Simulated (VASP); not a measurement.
# SiC (F-43m) in VASP: notebook, part 2 of 2

VASP 6.6.1. Earlier steps stand in the parts before.

**3. Single point, PBE**

This run uses another cell than the first one, of 8.36 Å³/atom.

Input file INCAR:

```
ALGO = Normal
EDIFF = 1E-6
ENCUT = 600
GGA = PE
GGA_COMPAT = F
ISIF = 2
ISMEAR = 0
LASPH = T
LCHARG = F
LREAL = F
LWAVE = F
NBANDS = 11
NELM = 120
PREC = Accurate
SIGMA = 0.02
```

Input file KPOINTS:

```
k-points
0
Gamma
  16 16 16
```

Input file POSCAR:

```
SiC
1.0
    0.0000000000      2.0294057181      2.0294057181
    2.0294057181      0.0000000000      2.0294057181
    2.0294057181      2.0294057181      0.0000000000
Si C
1 1
Direct
    0.0000000000      0.0000000000      0.0000000000
    0.2500000000      0.2500000000      0.2500000000
```

Potentials or basis: VASP PAW PBE potentials, release 64 (Si, C).

On the command line:

```
$ cat potpaw_PBE.64/Si/POTCAR potpaw_PBE.64/C/POTCAR > POTCAR
$ mpirun -np 1 vasp_std > vasp.out
```

Wall time 12 s (1 thread of Intel Xeon 8481C, shared host); peak memory 0.15 GiB.

It converged, with:

```yaml
Free_energy: -14.2275 eV
Pressure: 74.7 GPa
Band_gap_on_the_k_mesh: 1.13 eV (least direct gap 4.72 eV)
```

Levels at points of the mesh, in eV from the valence-band top:
```csv
k point,band 1,band 2,band 3,band 4,band 5,band 6,band 7,band 8
"(0.00, 0.00, 0.00)",-17.17,0.00,0.00,0.00,8.79,8.97,8.97,8.97
"(0.50, 0.00, 0.00)",-12.74,-9.80,-1.08,-1.08,7.48,8.15,8.15,11.26
"(0.50, 0.50, 0.00)",-11.07,-8.55,-3.59,-3.59,1.13,5.15,16.65,16.65
```

Caveat: the cell stands under pressure. A k mesh can miss the band edges.

**4. Relaxation of cell and atoms, PBE, target pressure 75 GPa, at which the enthalpy is minimised**

This run uses another cell than the first one, of 7.62 Å³/atom.

Input file INCAR:

```
SYSTEM = SiC
  PREC = Accurate
  ENCUT = 600
  EDIFF = 1E-7
  ISMEAR = 0
  SIGMA = 0.02
  LREAL = .FALSE.
  LASPH = .TRUE.
  NELM = 120
  ALGO = Normal
  ISIF = 3
  LWAVE = .FALSE.
  LCHARG = .FALSE.
  GGA = PE
  IBRION = 2
  NSW = 70
  EDIFFG = -0.004
  PSTRESS = 750.0
  GGA_COMPAT = .FALSE.
  NELMIN = 4
```

Input file KPOINTS:

```
Automatic mesh
0
G
  16 16 16
  0 0 0
```

Input file POSCAR:

```
SiC
1.0
    0.0000000000      1.9678394968      1.9678394968
    1.9678394968      0.0000000000      1.9678394968
    1.9678394968      1.9678394968      0.0000000000
Si C
1 1
Direct
    0.0000000000      0.0000000000      0.0000000000
    0.2500000000      0.2500000000      0.2500000000
```

On the command line:

```
$ cat potpaw_PBE.64/Si/POTCAR potpaw_PBE.64/C/POTCAR > POTCAR
$ mpirun -np 1 vasp_std > vasp.out
```

Run time: 68 s. Hardware: 1 thread of Intel Xeon 8481C, shared host; peak memory 0.15 GiB.

Results (log left out):

```yaml
Free_energy: -14.2218 eV
Relaxed_volume: 8.35 Å³/atom
Relaxed_cell: a = 2.870 Å, b = 2.870 Å, c = 2.870 Å, α = 60.00°, β = 60.00°, γ = 60.00°
Space_group_after_relaxing_to_0.1_Å: F-43m (No. 216)
Energy_change_on_relaxing_the_run_minimises_the_enthalpy: -450.6 meV/atom
Ionic_steps: 16
Pressure_after_relaxing: 75.0 GPa
Band_gap_on_the_k_mesh: 1.13 eV (least direct gap 4.72 eV)
```

Step by step:
```csv
step,energy change (eV),largest force (eV/Å),pressure (GPa),volume (Å³)
1,0.0000,0.0000,124.80,15.24
2,-1.7380,0.0000,-0.88,21.08
3,-0.9647,0.0000,71.22,16.85
4,-0.9063,0.0000,74.75,16.72
5,-0.8920,0.0000,75.60,16.69
6,-0.8924,0.0000,75.58,16.69
7,-0.8936,0.0000,75.51,16.69
8,-0.8936,0.0000,75.51,16.69
9,-0.8936,0.0000,75.51,16.69
10,-0.8937,0.0000,75.50,16.69
11,-0.8938,0.0000,75.50,16.69
12,-0.8941,0.0000,75.48,16.69
13,-0.8945,0.0000,75.45,16.69
14,-0.8955,0.0000,75.39,16.70
15,-0.8974,0.0000,75.28,16.70
16,-0.9013,0.0000,75.05,16.71
```

Final structure:
```
Si C
1.0
     0.00000    2.02909    2.02909
     2.02909    0.00000    2.02909
     2.02909    2.02909    0.00000
Si C
1 1
Direct
  0.00000 0.00000 0.00000
  0.25000 0.25000 0.25000
```

Levels at points of the mesh, in eV from the valence-band top:
```csv
k point,band 2,band 3,band 4,band 5,band 6,band 7
"(0.00, 0.00, 0.00)",0.00,0.00,0.00,8.80,8.97,8.97
"(0.50, 0.00, 0.00)",-9.80,-1.08,-1.08,7.49,8.15,8.15
"(0.50, 0.50, 0.00)",-8.55,-3.59,-3.59,1.13,5.15,16.66
```

Caveat: the cell is relaxed towards a set pressure, so the run minimises the enthalpy, not the energy.

**5. Relaxation of cell and atoms, PBE, target pressure 1e-06 GPa, at which the enthalpy is minimised**

This run uses another cell than the first one, of 10.50 Å³/atom.

Input file INCAR:

```
ALGO = Normal ; EDIFF = 1E-7
EDIFFG = -0.004 ; ENCUT = 600
GGA = PE ; GGA_COMPAT = False
IBRION = 2 ; ISIF = 3
ISMEAR = 0 ; LASPH = True
LCHARG = False ; LREAL = False
LWAVE = False ; NELM = 120
NELMIN = 4 ; NSW = 70
PREC = Accurate ; PSTRESS = 9.999999999999999e-06
SIGMA = 0.02
```

Input file KPOINTS:

```
k-points
0
Gamma
  16 16 16
```

Input file POSCAR:

```
SiC
1.0
    0.0000000000      2.1899070837      2.1899070837
    2.1899070837      0.0000000000      2.1899070837
    2.1899070837      2.1899070837      0.0000000000
Si C
1 1
Direct
    0.0000000000      0.0000000000      0.0000000000
    0.2500000000      0.2500000000      0.2500000000
```

On the command line:

```
$ cat potpaw_PBE.64/Si/POTCAR potpaw_PBE.64/C/POTCAR > POTCAR
$ mpirun -np 1 vasp_std > vasp.out
```

Wall time 47 s (1 thread of Intel Xeon 8481C, shared host); peak memory 0.17 GiB.

It converged, with:

- Free energy: -15.0623 eV
- Relaxed volume: 10.49 Å³/atom
- Relaxed cell: a = 3.096 Å, b = 3.096 Å, c = 3.096 Å, α = 60.00°, β = 60.00°, γ = 60.00°
- Space group after relaxing (to 0.1 Å): F-43m (No. 216)
- Energy change on relaxing (the run minimises the enthalpy): -0.0 meV/atom
- Ionic steps: 3
- Pressure after relaxing: 0.0 GPa
- Band gap on the k mesh: 1.37 eV (least direct gap 4.53 eV)

Final structure:
```
Si C
1.0
     0.00000    2.18919    2.18919
     2.18919    0.00000    2.18919
     2.18919    2.18919    0.00000
Si C
1 1
Cartesian
  0.0000 0.0000 0.0000
  1.0946 1.0946 1.0946
```

Levels at points of the mesh, in eV from the valence-band top:
| k point | band 2 | band 3 | band 4 | band 5 | band 6 | band 7 |
| --- | --- | --- | --- | --- | --- | --- |
| (0.00, 0.00, 0.00) | 0.00 | 0.00 | 0.00 | 6.07 | 7.21 | 7.21 |
| (0.50, 0.00, 0.00) | -8.46 | -1.05 | -1.05 | 5.31 | 7.17 | 7.17 |
| (0.50, 0.50, 0.00) | -7.75 | -3.16 | -3.16 | 1.37 | 4.27 | 13.87 |

Caveat: the cell is relaxed towards a set pressure, so the run minimises the enthalpy, not the energy. A k mesh can miss the band edges.

**6. Relaxation of cell and atoms, PBE, target pressure 30 GPa, at which the enthalpy is minimised**

This run uses another cell than the first one, of 8.36 Å³/atom.

Input file INCAR:

```
SYSTEM = SiC
PREC = Accurate
ENCUT = 600
EDIFF = 1E-7
ISMEAR = 0
SIGMA = 0.02
LREAL = .FALSE.
LASPH = .TRUE.
NELM = 120
ALGO = Normal
ISIF = 3
LWAVE = .FALSE.
LCHARG = .FALSE.
GGA = PE
IBRION = 2
NSW = 70
EDIFFG = -0.004
PSTRESS = 300.0
GGA_COMPAT = .FALSE.
NELMIN = 4
```

Input file KPOINTS:

```
Automatic mesh
0
G
  16 16 16
  0 0 0
```

Input file POSCAR:

```
SiC
1.0
    0.0000000000      2.0294057181      2.0294057181
    2.0294057181      0.0000000000      2.0294057181
    2.0294057181      2.0294057181      0.0000000000
Si C
1 1
Direct
    0.0000000000      0.0000000000      0.0000000000
    0.2500000000      0.2500000000      0.2500000000
```

Potentials or basis: VASP PAW PBE potentials, release 64 (Si, C).

On the command line:

```
$ cat potpaw_PBE.64/Si/POTCAR potpaw_PBE.64/C/POTCAR > POTCAR
$ mpirun -np 1 vasp_std > vasp.out
```

Wall time 2 min (1 thread of Intel Xeon 8481C, shared host); peak memory 0.15 GiB.

It converged, with:

```
Free energy                                                : -14.8667 eV
Relaxed volume                                             : 9.37 Å³/atom
Relaxed cell                                               : a = 2.982 Å, b = 2.982 Å, c = 2.982 Å, α = 60.00°, β = 60.00°, γ = 60.00°
Space group after relaxing (to 0.1 Å)                      : F-43m (No. 216)
Energy change on relaxing (the run minimises the enthalpy) : -319.6 meV/atom
Ionic steps                                                : 18
Pressure after relaxing                                    : 30.0 GPa
Band gap on the k mesh                                     : 1.26 eV (least direct gap 4.63 eV)
```

The path:
| step | energy change (eV) | largest force (eV/Å) | pressure (GPa) | volume (Å³) |
| --- | --- | --- | --- | --- |
| 1 | 0.0000 | 0.0000 | 74.75 | 16.72 |
| 2 | -0.7207 | 0.0000 | -16.29 | 23.02 |
| 3 | -0.6629 | 0.0000 | 27.78 | 18.87 |
| 4 | -0.6416 | 0.0000 | 29.78 | 18.76 |
| 5 | -0.6336 | 0.0000 | 30.51 | 18.71 |
| 6 | -0.6338 | 0.0000 | 30.49 | 18.71 |
| 7 | -0.6343 | 0.0000 | 30.45 | 18.72 |
| 8 | -0.6343 | 0.0000 | 30.45 | 18.72 |
| 9 | -0.6343 | 0.0000 | 30.45 | 18.72 |
| 10 | -0.6343 | 0.0000 | 30.44 | 18.72 |
| 11 | -0.6344 | 0.0000 | 30.44 | 18.72 |
| 12 | -0.6345 | 0.0000 | 30.43 | 18.72 |
| 13 | -0.6347 | 0.0000 | 30.41 | 18.72 |
| 14 | -0.6351 | 0.0000 | 30.38 | 18.72 |
| 15 | -0.6358 | 0.0000 | 30.31 | 18.72 |
| 16 | -0.6373 | 0.0000 | 30.17 | 18.73 |
| 17 | -0.6403 | 0.0000 | 29.90 | 18.75 |
| 18 | -0.6392 | 0.0000 | 30.00 | 18.74 |

Final structure:
```xyz
2
Lattice="0.0000 2.1083 2.1083 2.1083 0.0000 2.1083 2.1083 2.1083 0.0000" Properties=species:S:1:pos:R:3 pbc="T T T"
Si    0.0000    0.0000    0.0000
C     1.0542    1.0542    1.0542
```

Levels at points of the mesh, in eV from the valence-band top:
```
           k point  band 2  band 3  band 4  band 5  band 6  band 7
(0.00, 0.00, 0.00)    0.00    0.00    0.00    7.41    8.03    8.03
(0.50, 0.00, 0.00)   -9.10   -1.07   -1.07    6.36    7.64    7.64
(0.50, 0.50, 0.00)   -8.12   -3.37   -3.37    1.26    4.68   15.22
```

Caveat: the cell is relaxed towards a set pressure, so the run minimises the enthalpy, not the energy. Zero-point motion and thermal expansion aren't in these numbers.

**7. Overview**

| task | cell | gap on the mesh (eV) | pressure (GPa) |
| --- | --- | --- | --- |
| single point | a = 2.702 Å, angles 60.0°, 2 atoms | 0.88 | 187.3 |
| single point | a = 2.870 Å, angles 60.0°, 2 atoms | 1.13 | 74.7 |
| relaxation of cell and atoms | relaxed to 75 GPa from a = 2.783 Å, angles 60.0°, 2 atoms | 1.13 | 75.0 |
| relaxation of cell and atoms | relaxed to 1e-06 GPa from a = 3.097 Å, angles 60.0°, 2 atoms | 1.37 | 0.0 |
| relaxation of cell and atoms | relaxed to 30 GPa from a = 2.870 Å, angles 60.0°, 2 atoms | 1.26 | 30.0 |

Alike in all rows: level PBE; potentials or basis VASP PAW PBE potentials, release 64 (Si, C); no spin polarisation; k mesh 16 × 16 × 16; cutoff (eV) 600; smearing gaussian 0.02 eV.

Caveats: the cell is relaxed towards a set pressure, so the run minimises the enthalpy, not the energy (at least some runs); the cell stands under pressure (at least some runs).

Total energies depend on the potentials used, so only differences within one code and one set of settings carry meaning.
